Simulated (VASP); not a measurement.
Write the native input for VASP 6.6.1 that does the following.

```yaml
Task: relaxation of cell and atoms
Functional: PBE
Potentials_or_basis: VASP PAW PBE potentials, release 64 (Nb_sv, W_sv, S)
Cutoff: 500 eV
k_mesh: 2 × 2 × 2
Occupations: gaussian, width 0.15 eV
Spin: no spin polarisation
Dipole_correction: no
Further_INCAR_settings: ALGO = Normal; EDIFF = 1e-07; IBRION = 2; EDIFFG = -0.08; NSW = 36; ISIF = 3
```

The structure of NbWS4 lies in POSCAR:

```
NbWS4
1.0
    5.2758407500      0.0000000000      0.0000000000
    0.0000000000      5.2758407500      0.0000000000
    0.0000000000      0.0000000000      5.2758407500
Nb W S
1 1 4
Direct
    0.0000000000      0.0000000000      0.0000000000
    0.5000000000      0.5000000000      0.5000000000
    0.7081007000      0.7081007000      0.7081007000
    0.2918993000      0.2918993000      0.7081007000
    0.2918993000      0.7081007000      0.2918993000
    0.7081007000      0.2918993000      0.2918993000
```

The cell was generated, and may not be a known phase.

These files were run (other wordings do the same):

INCAR

```
SYSTEM = NbWS4
ALGO = Normal
EDIFF = 1E-7
EDIFFG = -0.08
ENCUT = 500
GGA = PE
GGA_COMPAT = .FALSE.
IBRION = 2
ISIF = 3
ISMEAR = 0
LASPH = .TRUE.
LCHARG = .FALSE.
LREAL = .FALSE.
LWAVE = .FALSE.
NELM = 120
NELMIN = 4
NSW = 36
PREC = Accurate
SIGMA = 0.15
```

KPOINTS

```
k-points
0
G
  2 2 2
  0 0 0
```

Potentials or basis: VASP PAW PBE potentials, release 64 (Nb_sv, W_sv, S).

Run with:

```sh
$ cat potpaw_PBE.64/Nb_sv/POTCAR potpaw_PBE.64/W_sv/POTCAR potpaw_PBE.64/S/POTCAR > POTCAR
$ mpirun -np 1 vasp_std > vasp.out
```

Results of the run:

The relaxed volume is 23.90 Å³/atom and the relaxed cell is a = 5.234 Å, b = 5.234 Å, c = 5.234 Å, α = 90.00°, β = 90.00°, γ = 90.00°. The space group after relaxing (to 0.1 Å) is P-43m (No. 215) and the energy gained by relaxing is 1484.4 meV/atom. The ionic steps are 12, the pressure after relaxing is 0.5 GPa and the largest force after relaxing is 0.054 eV/Å. The band gap on the k mesh is zero (an odd number of electrons rules out a gap without spin polarisation).

Caveat: the k points lie up to 0.60 Å⁻¹ apart in the final cell, too coarse for converged energies and pressures of a metal; spin-orbit coupling is left out, which moves the levels of the heavy elements; an odd number of electrons without spin polarisation forces a metal; a magnetic or distorted state may lie lower; the relaxation stopped at a loose force limit of 0.08 eV/Å, so its end isn't a converged minimum.

Wall time 7.9 min on 1 thread of Intel Xeon 8481C, with other jobs on the host, peak memory 0.26 GiB.
